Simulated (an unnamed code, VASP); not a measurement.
# One calculation of Ag, two programs

```xyz
1
Lattice="-1.6212 1.6212 1.6212 1.6212 -1.6212 1.6212 1.6212 1.6212 -1.6212" Properties=species:S:1:pos:R:3 pbc="T T T"
Ag    0.0000    0.0000    0.0000
```

Alike in both runs: functional PBE; dispersion D3(BJ); k mesh 18 × 18 × 18; occupations gaussian, width 0.1 eV; no spin polarisation.

The unnamed code relaxed the structure, and its values are those at the end. VASP's run is a single point on that final structure, the one shown.

|  | VASP | unnamed code |
| --- | --- | --- |
| version | VASP 6.6.1 | unnamed code |
| potentials or method | VASP PAW PBE potentials, release 64 (Ag) | scalar-relativistic, plane waves, PAW |
| plane-wave cutoff (eV) | 500 | 420 |
| valence electrons in the cell | 11 | 19 |

The unnamed code gave:

* gap on the k mesh at the Fermi level (eV): none
* pressure (GPa): 0.0

Task: Which values does VASP return?

Result: gap on the k mesh at the Fermi level (eV): none; pressure (GPa): -0.2.

A gap of «none» marks a metal or a gap that the smearing closes. VASP's potentials hold 11 valence electrons a cell and the unnamed code's 19, so a difference there can come from the potentials and not from the codes.

How long it took:

|  | unnamed code | VASP |
| --- | --- | --- |
| wall time | 3 s | not given |
| run on | 2 threads | 1 core |
| processor | Intel Xeon 6975P-C (Granite Rapids) | Intel Xeon (Emerald Rapids) |
| launch command | `dft run input.yaml --threads 2 --pin off --max-ram 5120MiB --backend cpu --events-out ev --progress --plain --runs-dir out` | `mpirun -np 1 vasp_std > vasp.out` |

Each time is that of a single run on a shared host, so it is rough. The unnamed code's time covers its whole relaxation, of 4 steps. The unnamed code was a development build. These times show the scale of the cost.
